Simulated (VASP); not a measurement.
Wanted: the native input for a VASP 6.6.1 run.

```
Task                   : single point
Functional             : PBE
Potentials or basis    : VASP PAW PBE potentials, release 64 (Al, Ga_d, N)
Cutoff                 : 520 eV
k mesh                 : 8 × 8 × 8
Occupations            : gaussian, width 0.1 eV
Spin                   : no spin polarisation
Dipole correction      : no
Further INCAR settings : ALGO = Normal; EDIFF = 1e-06; NBANDS = 26
```

The structure of Al2GaN3 lies in POSCAR:

```
Al2GaN3
1.0
   -1.6812184300      1.6812184300      7.1328057100
    1.6812184300     -1.6812184300      7.1328057100
    1.6812184300      1.6812184300     -7.1328057100
Al Ga N
2 1 3
Direct
    0.6666666700      0.6666666700      0.0000000000
    0.3333333300      0.3333333300      0.0000000000
    0.0000000000      0.0000000000      0.0000000000
    0.8333333300      0.8333333300      0.0000000000
    0.5000000000      0.5000000000      0.0000000000
    0.1666666700      0.1666666700      0.0000000000
```

The input as run:

INCAR

```
ALGO = Normal ; EDIFF = 1E-6
ENCUT = 520 ; GGA = PE
ISIF = 2 ; ISMEAR = 0
LASPH = T ; LCHARG = F
LREAL = F ; LWAVE = F
NBANDS = 26 ; NELM = 80
PREC = Accurate ; SIGMA = 0.1
```

KPOINTS

```
k-points
0
Gamma
  8 8 8
```

Potentials or basis: VASP PAW PBE potentials, release 64 (Al, Ga_d, N).

The run is started by

```sh
$ cat potpaw_PBE.64/Al/POTCAR potpaw_PBE.64/Ga_d/POTCAR potpaw_PBE.64/N/POTCAR > POTCAR
$ mpirun -np 1 vasp_std > vasp.out
```

Results of the run:

```
Pressure               : -39.5 GPa
Largest force          : 0.396 eV/Å
Band gap on the k mesh : zero (band 17 reaches 4.54 eV, above the bottom of band 18 at 4.46 eV)
```

It took 3.2 min on 1 thread of Intel(R) Xeon(R) 6975P-C (Granite Rapids), with other jobs on the host, peak memory 0.45 GiB.
